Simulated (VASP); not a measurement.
A run of VASP 6.6.1 is set up as follows.

The input INCAR:

```
SYSTEM = CoSi
  PREC = Accurate
  ENCUT = 520
  EDIFF = 1E-6
  ISMEAR = 0
  SIGMA = 0.15
  LREAL = .FALSE.
  LASPH = .TRUE.
  NELM = 80
  ALGO = Fast
  ISIF = 2
  LWAVE = .FALSE.
  LCHARG = .FALSE.
  GGA = PS
  NBANDS = 36
```

The input KPOINTS:

```
Automatic mesh
0
G
  10 10 10
  0 0 0
```

POSCAR

```
CoSi
1.0
    4.3858255181      0.0000000000      0.0000000000
    0.0000000000      4.3858255181      0.0000000000
    0.0000000000      0.0000000000      4.5174002836
Co Si
4 4
Direct
    0.1456446764      0.1456446764      0.1456446764
    0.3543553236      0.8543553236      0.6456446764
    0.6456446764      0.3543553236      0.8543553236
    0.8543553236      0.6456446764      0.3543553236
    0.8433288500      0.8433288500      0.8433288500
    0.6566711500      0.1566711500      0.3433288500
    0.3433288500      0.6566711500      0.1566711500
    0.1566711500      0.3433288500      0.6566711500
```

Potentials or basis: VASP PAW PBE potentials, release 64 (Co, Si).

Command:

```console
$ cat potpaw_PBE.64/Co/POTCAR potpaw_PBE.64/Si/POTCAR > POTCAR
$ mpirun -np 1 vasp_std > vasp.out
```

(1) Predict the band gap on the k mesh.

(2) Predict the largest force.

(3) Estimate the pressure.

Answers

(1) zero (bands 26 and 27 overlap by 0.22 eV).

(2) 0.071 eV/Å.

(3) -6.6 GPa.

Caveat: the cell differs from its parent crystal (strain +0.000 along x and y, +0.030 along z); the stress differs along the axes, from -11 to -4 GPa; the PAW data sets were made with another functional, which shifts forces and pressure a little; the run has no spin polarisation.

The PBEsol single point behind this (8 atoms in its input) took 21 min (wall time) on one MPI rank of virtual AMD Turin. The host was shared, so the time is rough.
